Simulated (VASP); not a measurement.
A run of VASP 6.6.1 is set up as follows.

File POSCAR:

```
Ta
1.0
   -1.6512800000      1.6512800000      1.6512800000
    1.6512800000     -1.6512800000      1.6512800000
    1.6512800000      1.6512800000     -1.6512800000
Ta
1
Direct
    0.0000000000      0.0000000000      0.0000000000
```

The input INCAR.step1:

```
PREC = Accurate
ENCUT = 550
ISMEAR = 0
SIGMA = 0.05
LREAL = F
LASPH = T
NELM = 120
GGA = PE
ALGO = Normal
EDIFF = 1E-5
LWAVE = T
LCHARG = F
GGA_COMPAT = F
IBRION = 2
ISIF = 3
EDIFFG = -0.005
NELMIN = 4
NSW = 100
```

INCAR.step2

```
PREC = Accurate
ENCUT = 550
EDIFF = 1E-7
ISMEAR = 0
SIGMA = 0.05
LREAL = F
LASPH = T
NELM = 120
ALGO = Normal
ISIF = 3
LWAVE = F
LCHARG = F
METAGGA = R2SCAN
LMIXTAU = T
IBRION = 2
NSW = 50
EDIFFG = -0.03
ISTART = 1
GGA_COMPAT = F
NELMIN = 4
```

KPOINTS

```
Automatic mesh
0
Gamma
  13 13 13
```

Potentials or basis: VASP PAW PBE potentials, release 64 (Ta_pv).

Launch:

```bash
$ cat potpaw_PBE.64/Ta_pv/POTCAR > POTCAR
$ cp INCAR.step1 INCAR
$ mpirun -np 1 vasp_std > vasp.out
$ cp INCAR.step2 INCAR
$ mpirun -np 1 vasp_std > vasp.out
```

Question: Predict the space group after relaxing (to 0.1 Å).

Answer: Im-3m (No. 229).

Question: Estimate the band gap on the k mesh.

Answer: Zero (an odd number of electrons rules out a gap without spin polarisation).

Final structure:
```
CELL_PARAMETERS angstrom
-1.65495 1.65495 1.65495
1.65495 -1.65495 1.65495
1.65495 1.65495 -1.65495
ATOMIC_POSITIONS crystal
Ta 0.00000 0.00000 0.00000
```

Caveat: spin-orbit coupling is left out, which moves the levels of the heavy elements. Zero-point motion and thermal expansion aren't in these numbers.

Timing: the r2SCAN cell relaxation behind this took 2.2 min of wall time on one MPI rank of Intel Xeon 8481C. The host was shared, so the time is rough.
